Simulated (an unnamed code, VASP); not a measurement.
# One calculation of SnSe, two programs

```
Sn Se
1.0
     2.15500   -5.85250    0.00000
     2.15500    5.85250    0.00000
     0.00000    0.00000    4.31800
Sn Se
2 2
Cartesian
  2.1550 -4.4479 1.0795
  2.1550 4.4479 3.2385
  2.1550 -1.6855 1.0795
  2.1550 1.6855 3.2385
```

Alike in both runs: task relaxation of the atoms; functional PBE; dispersion D3(BJ); k mesh 10 × 10 × 8; occupations gaussian, width 0.01 eV; no spin polarisation.

|  | VASP | unnamed code |
| --- | --- | --- |
| version | VASP 6.6.1 | unnamed code |
| potentials or method | VASP PAW PBE potentials, release 64 (Sn_d, Se) | scalar-relativistic, plane waves, PAW |
| plane-wave cutoff (eV) | 520 | 420 |
| valence electrons in the cell | 40 | 60 |

|  | VASP | unnamed code | unnamed code less VASP |
| --- | --- | --- | --- |
| gap on the k mesh at the Fermi level, each at its own relaxed structure (eV) | 0.53 | 0.54 | +0.012 |

VASP's potentials hold 40 valence electrons a cell and the unnamed code's 60, so a difference there can come from the potentials and not from the codes. The unnamed code's warnings: stress scf threshold loose.
